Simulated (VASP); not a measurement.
# Mn (R-3m) in VASP: single point with PBEsol

Aim: the single point of Mn with PBEsol.

All numbers are computed with VASP 6.6.1; they aren't measurements. Logs are shortened: lines on timing, memory, paths and dates and some standing lists are left out, and cuts for length are marked.

## 1. The cell of the first run

The typed cell holds 3 atoms: a = 2.447 Å, b = 2.447 Å, c = 5.990 Å, α = 90.00°, β = 90.00°, γ = 120.00°.

This isn't the form of Mn at room conditions, which is a 58-atom cubic cell.

## 2. Single point, PBEsol

Input file INCAR:

```
PREC = Accurate
ENCUT = 520
EDIFF = 1E-7
ISMEAR = 0
SIGMA = 0.1
LREAL = False
LASPH = True
NELM = 80
ALGO = Fast
ISIF = 2
LWAVE = False
LCHARG = False
GGA = PS
NBANDS = 26
```

Input file KPOINTS:

```
regular mesh
0
Gamma
  21 21 7
```

Input file POSCAR:

```
Mn
1.0
    2.4473408124      0.0000000000      0.0000000000
   -1.2236704062      2.1194593152      0.0000000000
    0.0000000000      0.0000000000      5.9897622226
Mn
3
Direct
    0.0000000000      0.0000000000      0.0000000000
    0.3333333333      0.6666666667      0.3333333333
    0.6666666667      0.3333333333      0.6666666667
```

Potentials or basis: VASP PAW PBE potentials, release 64 (Mn_pv).

The run is started by

```bash
cat potpaw_PBE.64/Mn_pv/POTCAR > POTCAR
mpirun -np 1 vasp_std > vasp.out
```

OUTCAR:

```text
PREC = Accurate
   ENCUT = 520
   EDIFF = 1E-7
   ISMEAR = 0
   LREAL = False
   LASPH = True
   NELM = 80
   ISIF = 2
   GGA = PS

 ion  position               nearest neighbor table
   1  0.000  0.000  0.000-   2 2.45   3 2.45   2 2.45   3 2.45   3 2.45   2 2.45
   2  0.333  0.667  0.333-   1 2.45   1 2.45   1 2.45   3 2.45   3 2.45   3 2.45
   3  0.667  0.333  0.667-   1 2.45   1 2.45   1 2.45   2 2.45   2 2.45   2 2.45

  LATTYP: Found a hexagonal cell.
 ALAT       =     2.4473408124
 C/A-ratio  =     2.4474573350

  Lattice vectors:

 A1 = (   2.4473408124,   0.0000000000,   0.0000000000)
 A2 = (  -1.2236704062,   2.1194593152,   0.0000000000)
 A3 = (   0.0000000000,   0.0000000000,   5.9897622226)

Analysis of symmetry for initial positions (statically):
=====================================================================
 Subroutine PRICEL returns following result:

  LATTYP: Found a trigonal (rhomboedric) cell.
 ALAT       =     2.4459872501
 COS(alpha) =     0.4994464661

  Lattice vectors:

 A1 = (   1.2236704060,   0.7064864385,  -1.9965874079)
 A2 = (   0.0000000001,  -1.4129728769,  -1.9965874073)
 A3 = (  -1.2236704061,   0.7064864383,  -1.9965874073)

   3 primitive cells build up your supercell.

 Routine SETGRP: Setting up the symmetry group for a
 hexagonal supercell.

 Subroutine GETGRP returns: Found 12 space group operations
 (whereof 12 operations were pure point group operations)
 out of a pool of 24 trial point group operations.

The static configuration has the point symmetry D_3d.

Analysis of symmetry for dynamics (positions and initial velocities):
=====================================================================
 Subroutine PRICEL returns following result:

  LATTYP: Found a trigonal (rhomboedric) cell.
 ALAT       =     2.4459872501
 COS(alpha) =     0.4994464661

  Lattice vectors:

 A1 = (   1.2236704060,   0.7064864385,  -1.9965874079)
 A2 = (   0.0000000001,  -1.4129728769,  -1.9965874073)
 A3 = (  -1.2236704061,   0.7064864383,  -1.9965874073)

   3 primitive cells build up your supercell.

 Routine SETGRP: Setting up the symmetry group for a
 hexagonal supercell.

 Subroutine GETGRP returns: Found 12 space group operations
 (whereof 12 operations were pure point group operations)
 out of a pool of 24 trial point group operations.

The dynamic configuration has the point symmetry D_3d.

 Subroutine INISYM returns: Found 12 space group operations
 (whereof 12 operations are pure point group operations),
 and found     3 'primitive' translations

----------------------------------------------------------------------------------------

                                     Primitive cell

  volume of cell :      10.3564

  direct lattice vectors                    reciprocal lattice vectors
     1.223670406  0.706486439 -1.996587408     0.408606760  0.235909223 -0.166951535
     0.000000000 -1.412972877 -1.996587407     0.000000000 -0.471818446 -0.166951535
    -1.223670406  0.706486438 -1.996587407    -0.408606760  0.235909223 -0.166951535

  length of vectors
     2.445987250  2.445987250  2.445987250     0.500485226  0.500485226  0.500485226

  position of ions in fractional coordinates (direct lattice)
     0.000000000  0.000000000  0.000000000

  ion indices of the primitive-cell ions
   primitive index   ion index
                 1           1

----------------------------------------------------------------------------------------

 KPOINTS: regular mesh

Automatic generation of k-mesh.
 Grid dimensions read from file:
 generate k-points for:   21   21    7

 Generating k-lattice:

  Cartesian coordinates                     Fractional coordinates (reciprocal lattice)
     0.019457465  0.011233773  0.000000000     0.047619048  0.000000000  0.000000000
     0.000000000  0.022467545  0.000000000     0.000000000  0.047619048  0.000000000
     0.000000000  0.000000000  0.023850219     0.000000000  0.000000000  0.142857143

  Length of vectors
     0.022467545  0.022467545  0.023850219

  Shift w.r.t. Gamma in fractional coordinates (k-lattice)
     0.000000000  0.000000000  0.000000000

 Subroutine IBZKPT returns following result:
 ===========================================

 Found    303 irreducible k-points:

 Following reciprocal coordinates:
            Coordinates               Weight
  0.000000  0.000000  0.000000      1.000000
  0.047619  0.000000  0.000000      6.000000
  0.095238  0.000000  0.000000      6.000000
  0.142857  0.000000  0.000000      6.000000
  0.190476  0.000000  0.000000      6.000000
  0.238095  0.000000  0.000000      6.000000
[... 16 lines left out ...]
  0.142857  0.095238  0.000000     12.000000
  0.190476  0.095238  0.000000     12.000000
 [... further k-points ...]
   k-points           NKPTS =    303   k-points in BZ     NKDIM =    303   number of bands    NBANDS=     26
   number of dos      NEDOS =    301   number of ions     NIONS =      3
   total plane-waves  NPLWV =  15552
   dimension x,y,z NGX =    18 NGY =   18 NGZ =   48
   dimension x,y,z NGXF=    36 NGYF=   36 NGZF=   96
   ions per type =               3
   NGX,Y,Z   is equivalent  to a cutoff of  12.23, 12.23, 13.32 a.u.
   NGXF,Y,Z  is equivalent  to a cutoff of  24.45, 24.45, 26.64 a.u.
 SYSTEM =  unknown system
   PREC   = accura    normal or accurate (medium, high low for compatibility)
   ISTART =      0    job   : 0-new  1-cont  2-samecut
   ICHARG =      2    charge: 1-file 2-atom 10-const
   ISPIN  =      1    spin polarized calculation?
   LNONCOLLINEAR =      F non collinear calculations
   LSORBIT =      F    spin-orbit coupling
   LASPH  =      T    aspherical Exc in radial PAW
   ENCUT  =  520.0 eV  38.22 Ry    6.18 a.u.   4.55  4.55 11.14*2*pi/ulx,y,z
   NELM   =     80;   NELMIN=  2; NELMDL= -5     # of ELM steps
   EDIFF  = 0.1E-06   stopping-criterion for ELM
   LREAL  =      F    real-space projection
   EDIFFG = 0.1E-05   stopping-criterion for IOM
   NSW    =      0    number of steps for IOM
   IBRION =     -1    ionic relax: 0-MD 1-quasi-New 2-CG
   NFREE  =      0    steps in history (QN), initial steepest desc. (CG)
   ISIF   =      2    stress and relaxation
   ISYM   =      2    0-nonsym 1-usesym 2-fastsym
   POTIM  = 0.5000    time-step for ionic-motion
   TEBEG  =    0.0;   TEEND  =   0.0 temperature during run
   PSTRESS=    0.0 pullay stress
   NELECT =      39.0000    total number of electrons
   NUPDOWN=      -1.0000    fix difference up-down
   EMIN   =  10.00;   EMAX   =-10.00  energy-range for DOS
   EFERMI =   0.00;   METHOD = LEGACY
   ISMEAR =     0;   SIGMA  =   0.10  broadening in eV -4-tet -1-fermi 0-gaus
   EFERMI_NEDOS =   21; number of points for ismear=-14 and -15
   IALGO  =     68    algorithm
   IMIX   =      4    mixing-type and parameters
     AMIX     =   0.40;   BMIX     =  1.00
     AMIX_MAG =   1.60;   BMIX_MAG =  1.00
  volume/ion in A,a.u.               =      10.36        69.89
  Fermi-wavevector in a.u.,A,eV,Ry     =   1.765984  3.337225 42.432462  3.118698
  Thomas-Fermi vector in A             =   2.833657
   LORBIT       =      0    0 simple, 1 ext, 2 COOP (PROOUT), +10 PAW based schemes
   GGA     = PS    functional components
   LHFCALC =     F    Hartree Fock is set to
   AEXX    =    0.0000 exact exchange contribution
   IVDW    =     0    specifies the selected vdW correction
   LEPSILON=     F    determine dielectric tensor
   LRPA    =     F    only Hartree local field effects (RPA)
 non-spin polarized calculation
 RMM-DIIS sequential band-by-band and
 Gauss-broadening in eV      SIGMA  =   0.10
  energy-cutoff  :      520.00
  volume of cell :       31.07
 maximum number of plane-waves:       857
   NGX =  9   NGY =  9   NGZ = 23

 number of electron      39.0000076 magnetization

 Free energy of the ion-electron system (eV)
  ---------------------------------------------------
  ext. energy  EPLUGINS =         0.00000000
  ---------------------------------------------------
  free energy    TOTEN  =       -29.03428084 eV

  energy without entropy =      -29.01250030  energy(sigma->0) =      -29.02339057

 E-fermi :  10.8654     XC(G=0): -14.4177

 val. band max:       10.8642024820   @ k =   0.3810   0.0000   0.2857
 cond. band min:      10.8684525992   @ k =   0.1905   0.0952   0.1429
 fundamental gap:      0.0042501172
 Fermi energy:        10.8654036034

 k-point     1 :       0.0000    0.0000    0.0000
  band No.  band energies     occupation
      1     -37.2615      2.00000
      2     -37.2615      2.00000
      3     -36.6927      2.00000
      4     -36.6927      2.00000
      5     -36.6927      2.00000
      6     -36.6927      2.00000
[... 18 lines left out ...]
     25      12.0508      0.00000
     26      12.0508      0.00000

 k-point     2 :       0.0476    0.0000    0.0000
  band No.  band energies     occupation
      1     -37.2591      2.00000
      2     -37.2587      2.00000
      3     -36.7152      2.00000
      4     -36.7063      2.00000
      5     -36.6948      2.00000
      6     -36.6861      2.00000
[... 18 lines left out ...]
     25      12.0229      0.00000
     26      12.2156      0.00000

 k-point     3 :       0.0952    0.0000    0.0000
  band No.  band energies     occupation
      1     -37.2532      2.00000
      2     -37.2505      2.00000
      3     -36.7604      2.00000
      4     -36.7262      2.00000
      5     -36.7195      2.00000
      6     -36.6861      2.00000
[... 18 lines left out ...]
     25      12.2462      0.00000
     26      12.3594      0.00000

 k-point     4 :       0.1429    0.0000    0.0000
  band No.  band energies     occupation
      1     -37.2471      2.00000
      2     -37.2383      2.00000
      3     -36.8231      2.00000
      4     -36.7614      2.00000
      5     -36.7513      2.00000
      6     -36.7491      2.00000
[... 18 lines left out ...]
     25      12.4801      0.00000
     26      12.6113      0.00000
[... 496 lines left out ...]
      1     -37.2386      2.00000
      2     -37.2386      2.00000
      3     -36.8292      2.00000
      4     -36.8292      2.00000
      5     -36.7859      2.00000
      6     -36.7217      2.00000
[... 18 lines left out ...]
     25      11.8229      0.00000
     26      13.3702      0.00000

 k-point    23 :       0.1429    0.0952    0.0000
  band No.  band energies     occupation
      1     -37.2385      2.00000
      2     -37.2303      2.00000
      3     -36.8941      2.00000
      4     -36.8729      2.00000
      5     -36.8670      2.00000
      6     -36.7566      2.00000
[... 18 lines left out ...]
     25      11.9961      0.00000
     26      13.6830      0.00000

 k-point    24 :       0.1905    0.0952    0.0000
  band No.  band energies     occupation
      1     -37.2493      2.00000
      2     -37.2308      2.00000
      3     -36.9710      2.00000
      4     -36.9499      2.00000
      5     -36.8984      2.00000
      6     -36.7959      2.00000
[... 18 lines left out ...]
     25      12.1579      0.00000
     26      14.0206      0.00000

 [... further k-points ...]
[... 5 lines left out ...]
  --------------------------------------------------------------------------------------
  -------------------------------------------------------------------------------------
  Total       -0.0284390     -0.0284390     -0.0141834      0.0000000      0.0000000      0.0000000
  in kB       -1.4665462     -1.4665462     -0.7314100      0.0000000      0.0000000      0.0000000
  external PRESSURE =      -1.2215008 kB  Pullay stress =       0.0000000 kB

 VOLUME and BASIS-vectors are now :
 -----------------------------------------------------------------------------
  energy-cutoff  :      520.00
  volume of cell :       31.07
      direct lattice vectors                 reciprocal lattice vectors
     2.447340812  0.000000000  0.000000000     0.408606760  0.235909223  0.000000000
    -1.223670406  2.119459315  0.000000000     0.000000000  0.471818446  0.000000000
     0.000000000  0.000000000  5.989762223     0.000000000  0.000000000  0.166951535

 POSITION                                       TOTAL-FORCE (eV/Angst)
 -----------------------------------------------------------------------------------
      0.00000      0.00000      0.00000         0.000000      0.000000     -0.000000
     -0.00000      1.41297      1.99659        -0.000000     -0.000000      0.000000
      1.22367      0.70649      3.99317         0.000000      0.000000     -0.000000
 -----------------------------------------------------------------------------------
    total drift:                                0.000000     -0.000000     -0.000000

  FREE ENERGIE OF THE ION-ELECTRON SYSTEM (eV)
  ---------------------------------------------------
  free  energy   TOTEN  =       -29.0342808377 eV

  energy  without entropy=      -29.0125002969  energy(sigma->0) =      -29.02339057
```

Wall time 3.4 min (1 thread of Intel Xeon 8259CL, shared host); peak memory 0.28 GiB.

What came out:

```yaml
Free_energy: -29.0343 eV
Pressure: -0.1 GPa
Band_gap_on_the_k_mesh: zero (an odd number of electrons rules out a gap without spin polarisation)
```

Levels at points of the mesh, in eV from the Fermi level:
```tsv
k point	band 17	band 18	band 19	band 20	band 21	band 22
(0.00, 0.00, 0.00)	-1.20	-1.09	-1.09	-1.09	-1.09	0.56
```

Caveat: the PAW data sets were made with another functional, which shifts forces and pressure a little; the run has no spin polarisation.
